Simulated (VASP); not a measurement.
# TaTl3P2 (Amm2) in VASP: single point with PBE

Aim: the single point of TaTl3P2 with PBE.

All numbers are computed with VASP 6.6.1; they aren't measurements. Logs are shortened: lines on timing, memory, paths and dates and some standing lists are left out, and cuts for length are marked.

### Step 1. The cell of the first run

It takes space group Amm2 (No. 38, orthorhombic). Conventional cell: a = 4.553 Å, b = 3.802 Å, c = 17.785 Å, α = 90.00°, β = 90.00°, γ = 90.00°. Ta (site symmetry mm2) has 4 P at 2.62 to 2.70 Å and 6 Tl at 3.01 to 3.32 Å within 3.5 Å. Tl (site symmetry mm2) has 4 P at 2.62 to 2.73 Å and 4 Ta at 3.01 Å and 6 Tl at 3.61 to 3.94 Å within 4.0 Å. Within 4.2 Å of Tl (site symmetry mm2) lie 4 P at 3.22 Å and 2 Ta at 3.32 Å and 6 Tl at 3.46 to 3.94 Å. Within 4.6 Å of Tl (site symmetry mm2) lie 6 P at 3.45 to 4.31 Å and 8 Tl at 3.46 to 4.55 Å and 2 Ta at 4.23 Å. P (site symmetry mm2) has 2 Ta at 2.62 Å and 6 Tl at 2.62 to 3.45 Å within 3.5 Å. Within 3.6 Å of P (site symmetry mm2) lie 2 Ta at 2.70 Å and 6 Tl at 2.73 to 3.22 Å.

The cell was generated, and may not be a known phase.

### Step 2. Single point, PBE

Input file INCAR:

```
PREC = Accurate
ENCUT = 500
EDIFF = 1E-6
ISMEAR = 0
SIGMA = 0.2
LREAL = False
LASPH = True
NELM = 120
ALGO = Normal
ISIF = 2
LWAVE = False
LCHARG = True
GGA = PE
LELF = True
LVHAR = True
NBANDS = 39
GGA_COMPAT = False
```

Input file KPOINTS:

```
regular mesh
0
Gamma
  4 4 4
```

Input file POSCAR:

```
TaTl3P2
1.0
    4.5531406616      0.0000000000      0.0000000000
    0.0000000000      1.9010986151      8.8926408079
    0.0000000000     -1.9010986151      8.8926408079
Ta Tl P
1 3 2
Direct
    0.0000000000      0.7658164651      0.7658164651
    0.5000000000      0.2378092943      0.2378092943
    0.0000000000      0.4187032766      0.4187032766
    0.5000000000      0.5652837440      0.5652837440
    0.0000000000      0.1643650989      0.1643650989
    0.5000000000      0.8478048612      0.8478048612
```

Potentials or basis: VASP PAW PBE potentials, release 64 (Ta_pv, Tl_d, P).

Run with:

```sh
$ cat potpaw_PBE.64/Ta_pv/POTCAR potpaw_PBE.64/Tl_d/POTCAR potpaw_PBE.64/P/POTCAR > POTCAR
$ mpirun -np 1 vasp_std > vasp.out
```

OUTCAR:

```text
PREC = Accurate
   ENCUT = 500
   EDIFF = 1E-6
   ISMEAR = 0
   LREAL = False
   LASPH = True
   NELM = 120
   ISIF = 2
   GGA = PE

 ion  position               nearest neighbor table
   1  0.000  0.766  0.766-   5 2.62   5 2.62   6 2.70   6 2.70   2 3.01   2 3.01   2 3.01   2 3.01
                             3 3.32   3 3.32
   2  0.500  0.238  0.238-   5 2.62   5 2.62   6 2.73   6 2.73   1 3.01   1 3.01   1 3.01   1 3.01
                             4 3.61   4 3.61   3 3.94   3 3.94
   3  0.000  0.419  0.419-   6 3.22   6 3.22   6 3.22   6 3.22   1 3.32   1 3.32   4 3.46   4 3.46
                             2 3.94   2 3.94
   4  0.500  0.565  0.565-   5 3.45   5 3.45   5 3.45   5 3.45   3 3.46   3 3.46   2 3.61   2 3.61

   5  0.000  0.164  0.164-   1 2.62   1 2.62   2 2.62   2 2.62   4 3.45   4 3.45   4 3.45   4 3.45

   6  0.500  0.848  0.848-   1 2.70   1 2.70   2 2.73   2 2.73   3 3.22   3 3.22   3 3.22   3 3.22

  LATTYP: Found a base centered orthorhombic cell.
 ALAT       =     3.8021972302
 B/A-ratio  =     4.6776325737
 C/A-ratio  =     1.1975024929

  Lattice vectors:

 A1 = (   0.0000000000,   1.9010986151,  -8.8926408079)
 A2 = (   0.0000000000,   1.9010986151,   8.8926408079)
 A3 = (   4.5531406616,   0.0000000000,   0.0000000000)

Analysis of symmetry for initial positions (statically):
=====================================================================
 Subroutine PRICEL returns:
 Original cell was already a primitive cell.

 Routine SETGRP: Setting up the symmetry group for a
 base centered orthorhombic supercell.

 Subroutine GETGRP returns: Found  4 space group operations
 (whereof  4 operations were pure point group operations)
 out of a pool of  8 trial point group operations.

The static configuration has the point symmetry C_2v.

Analysis of symmetry for dynamics (positions and initial velocities):
=====================================================================
 Subroutine PRICEL returns:
 Original cell was already a primitive cell.

 Routine SETGRP: Setting up the symmetry group for a
 base centered orthorhombic supercell.

 Subroutine GETGRP returns: Found  4 space group operations
 (whereof  4 operations were pure point group operations)
 out of a pool of  8 trial point group operations.

The dynamic configuration has the point symmetry C_2v.

 Subroutine INISYM returns: Found  4 space group operations
 (whereof  4 operations are pure point group operations),
 and found     1 'primitive' translations

----------------------------------------------------------------------------------------

                                     Primitive cell

  volume of cell :     153.9489

  direct lattice vectors                    reciprocal lattice vectors
     4.553140662  0.000000000  0.000000000     0.219628620  0.000000000  0.000000000
     0.000000000  1.901098615  8.892640808     0.000000000  0.263005820  0.056226267
     0.000000000 -1.901098615  8.892640808     0.000000000 -0.263005820  0.056226267

  length of vectors
     4.553140662  9.093582159  9.093582159     0.219628620  0.268948795  0.268948795

  position of ions in fractional coordinates (direct lattice)
     0.000000000  0.765816465  0.765816465
     0.500000000  0.237809294  0.237809294
     0.000000000  0.418703277  0.418703277
     0.500000000  0.565283744  0.565283744
     0.000000000  0.164365099  0.164365099
     0.500000000  0.847804861  0.847804861

  ion indices of the primitive-cell ions
   primitive index   ion index
                 1           1
                 2           2
                 3           3
                 4           4
                 5           5
                 6           6

----------------------------------------------------------------------------------------

 KPOINTS: regular mesh

Automatic generation of k-mesh.
 Grid dimensions read from file:
 generate k-points for:    4    4    4

 Generating k-lattice:

  Cartesian coordinates                     Fractional coordinates (reciprocal lattice)
     0.054907155  0.000000000  0.000000000     0.250000000  0.000000000  0.000000000
     0.000000000  0.065751455  0.014056567     0.000000000  0.250000000  0.000000000
     0.000000000 -0.065751455  0.014056567     0.000000000  0.000000000  0.250000000

  Length of vectors
     0.054907155  0.067237199  0.067237199

  Shift w.r.t. Gamma in fractional coordinates (k-lattice)
     0.000000000  0.000000000  0.000000000

 Subroutine IBZKPT returns following result:
 ===========================================

 Found     21 irreducible k-points:

 Following reciprocal coordinates:
            Coordinates               Weight
  0.000000  0.000000  0.000000      1.000000
  0.250000  0.000000  0.000000      2.000000
  0.500000  0.000000  0.000000      1.000000
  0.000000  0.250000  0.000000      4.000000
  0.250000  0.250000  0.000000      8.000000
  0.500000  0.250000  0.000000      4.000000
[... 13 lines left out ...]
  0.250000  0.500000  0.500000      2.000000
  0.500000  0.500000  0.500000      1.000000
   k-points           NKPTS =     21   k-points in BZ     NKDIM =     21   number of bands    NBANDS=     39
   number of dos      NEDOS =    301   number of ions     NIONS =      6
   total plane-waves  NPLWV = 176400
   dimension x,y,z NGX =    36 NGY =   70 NGZ =   70
   dimension x,y,z NGXF=    72 NGYF=  140 NGZF=  140
   ions per type =               1   3   2
   NGX,Y,Z   is equivalent  to a cutoff of  13.14, 12.80, 12.80 a.u.
   NGXF,Y,Z  is equivalent  to a cutoff of  26.29, 25.59, 25.59 a.u.
 SYSTEM =  unknown system
   PREC   = accura    normal or accurate (medium, high low for compatibility)
   ISTART =      0    job   : 0-new  1-cont  2-samecut
   ICHARG =      2    charge: 1-file 2-atom 10-const
   ISPIN  =      1    spin polarized calculation?
   LNONCOLLINEAR =      F non collinear calculations
   LSORBIT =      F    spin-orbit coupling
   LASPH  =      T    aspherical Exc in radial PAW
   ENCUT  =  500.0 eV  36.75 Ry    6.06 a.u.   8.30 16.58 16.58*2*pi/ulx,y,z
   NELM   =    120;   NELMIN=  2; NELMDL= -5     # of ELM steps
   EDIFF  = 0.1E-05   stopping-criterion for ELM
   LREAL  =      F    real-space projection
   EDIFFG = 0.1E-04   stopping-criterion for IOM
   NSW    =      0    number of steps for IOM
   IBRION =     -1    ionic relax: 0-MD 1-quasi-New 2-CG
   NFREE  =      0    steps in history (QN), initial steepest desc. (CG)
   ISIF   =      2    stress and relaxation
   ISYM   =      2    0-nonsym 1-usesym 2-fastsym
   POTIM  = 0.5000    time-step for ionic-motion
   TEBEG  =    0.0;   TEEND  =   0.0 temperature during run
   PSTRESS=    0.0 pullay stress
   NELECT =      60.0000    total number of electrons
   NUPDOWN=      -1.0000    fix difference up-down
   EMIN   =  10.00;   EMAX   =-10.00  energy-range for DOS
   EFERMI =   0.00;   METHOD = LEGACY
   ISMEAR =     0;   SIGMA  =   0.20  broadening in eV -4-tet -1-fermi 0-gaus
   EFERMI_NEDOS =   21; number of points for ismear=-14 and -15
   IALGO  =     38    algorithm
   IMIX   =      4    mixing-type and parameters
     AMIX     =   0.40;   BMIX     =  1.00
     AMIX_MAG =   1.60;   BMIX_MAG =  1.00
  volume/ion in A,a.u.               =      25.66       173.15
  Fermi-wavevector in a.u.,A,eV,Ry     =   1.195822  2.259775 19.456189  1.429990
  Thomas-Fermi vector in A             =   2.331778
   LORBIT       =      0    0 simple, 1 ext, 2 COOP (PROOUT), +10 PAW based schemes
   GGA     = PE    functional components
   LHFCALC =     F    Hartree Fock is set to
   AEXX    =    0.0000 exact exchange contribution
   IVDW    =     0    specifies the selected vdW correction
   LEPSILON=     F    determine dielectric tensor
   LRPA    =     F    only Hartree local field effects (RPA)
 non-spin polarized calculation
 Gauss-broadening in eV      SIGMA  =   0.20
  energy-cutoff  :      500.00
  volume of cell :      153.95
 maximum number of plane-waves:      3933
 NGX is ok and might be reduce to    36
   NGX = 17   NGY = 33   NGZ = 33

 number of electron      60.0000004 magnetization

 Free energy of the ion-electron system (eV)
  ---------------------------------------------------
  ext. energy  EPLUGINS =         0.00000000
  ---------------------------------------------------
  free energy    TOTEN  =       -27.59815438 eV

  energy without entropy =      -27.53103970  energy(sigma->0) =      -27.56459704

 E-fermi :   5.8067     XC(G=0):  -9.9324

 val. band max:        5.7477784539   @ k =   0.2500  -0.2500   0.2500
 cond. band min:       5.8149230780   @ k =   0.0000   0.2500   0.0000
 fundamental gap:      0.0671446241
 Fermi energy:         5.8066712528

 k-point     1 :       0.0000    0.0000    0.0000
  band No.  band energies     occupation
      1     -29.3852      2.00000
      2     -29.3316      2.00000
      3     -29.2199      2.00000
      4      -7.1600      2.00000
      5      -6.5813      2.00000
      6      -6.4134      2.00000
[... 31 lines left out ...]
     38      10.1924      0.00000
     39      10.3052      0.00000

 k-point     2 :       0.2500    0.0000    0.0000
  band No.  band energies     occupation
      1     -29.3857      2.00000
      2     -29.3361      2.00000
      3     -29.2195      2.00000
      4      -6.9586      2.00000
      5      -6.5704      2.00000
      6      -6.3365      2.00000
[... 31 lines left out ...]
     38      10.5183      0.00000
     39      10.5818      0.00000

 k-point     3 :       0.5000    0.0000    0.0000
  band No.  band energies     occupation
      1     -29.3861      2.00000
      2     -29.3407      2.00000
      3     -29.2191      2.00000
      4      -6.8181      2.00000
      5      -6.6152      2.00000
      6      -6.3002      2.00000
[... 706 lines left out ...]
 k-point    20 :       0.2500    0.5000    0.5000
  band No.  band energies     occupation
      1     -29.3857      2.00000
      2     -29.3361      2.00000
      3     -29.2195      2.00000
      4      -6.9586      2.00000
      5      -6.5724      2.00000
      6      -6.3366      2.00000
[... 31 lines left out ...]
     38      10.1694      0.00000
     39      10.7316      0.00000

 k-point    21 :       0.5000    0.5000    0.5000
  band No.  band energies     occupation
      1     -29.3861      2.00000
      2     -29.3407      2.00000
      3     -29.2191      2.00000
      4      -6.8170      2.00000
      5      -6.6144      2.00000
      6      -6.3002      2.00000
[... 31 lines left out ...]
     38      10.2994      0.00000
     39      10.7601      0.00000

------------------------ aborting loop because EDIFF is reached ----------------------------------------

  FORCE on cell =-STRESS in cart. coord.  units (eV):
  Direction    XX          YY          ZZ          XY          YZ          ZX
  --------------------------------------------------------------------------------------
  -------------------------------------------------------------------------------------
  Total       -0.1740906     -0.2962954     -0.3994901      0.0000000      0.0000000      0.0000000
  in kB       -1.8117966     -3.0836070     -4.1575751      0.0000000      0.0000000      0.0000000
  external PRESSURE =      -3.0176595 kB  Pullay stress =       0.0000000 kB

 VOLUME and BASIS-vectors are now :
 -----------------------------------------------------------------------------
  energy-cutoff  :      500.00
  volume of cell :      153.95
      direct lattice vectors                 reciprocal lattice vectors
     4.553140662  0.000000000  0.000000000     0.219628620  0.000000000  0.000000000
     0.000000000  1.901098615  8.892640808     0.000000000  0.263005820  0.056226267
     0.000000000 -1.901098615  8.892640808     0.000000000 -0.263005820  0.056226267

 POSITION                                       TOTAL-FORCE (eV/Angst)
 -----------------------------------------------------------------------------------
      0.00000      0.00000     13.62026         0.000000      0.000000     -0.020438
      2.27657      0.00000      4.22951         0.000000      0.000000      0.003387
      0.00000      0.00000      7.44676         0.000000      0.000000     -0.034212
      2.27657      0.00000     10.05373         0.000000      0.000000      0.008594
      0.00000      0.00000      2.92328         0.000000      0.000000      0.084089
      2.27657      0.00000     15.07845         0.000000      0.000000     -0.041418
 -----------------------------------------------------------------------------------
    total drift:                                0.000000      0.000000      0.000141

  FREE ENERGIE OF THE ION-ELECTRON SYSTEM (eV)
  ---------------------------------------------------
  free  energy   TOTEN  =       -27.5981543848 eV

  energy  without entropy=      -27.5310396995  energy(sigma->0) =      -27.56459704
```

It took 3.6 min on 1 thread of Intel Xeon 8481C, shared host; peak memory 0.45 GiB.

Results:

- Free energy: -27.5982 eV
- Pressure: -0.3 GPa
- Largest force: 0.084 eV/Å
- Band gap on the k mesh: zero (bands 30 and 31 overlap by 1.08 eV)

Forces in eV/Å, atoms in the order of the input:
```
Ta   0.000  0.000 -0.020
Tl   0.000  0.000  0.003
Tl   0.000  0.000 -0.034
Tl   0.000  0.000  0.009
P    0.000  0.000  0.084
P    0.000  0.000 -0.041
```

Caveat: the k points lie up to 0.42 Å⁻¹ apart, too coarse for converged energies and pressures of a metal; spin-orbit coupling is left out, which moves the levels of the heavy elements.

The gap in the log of VASP goes by the Fermi energy; the results here count the filled bands.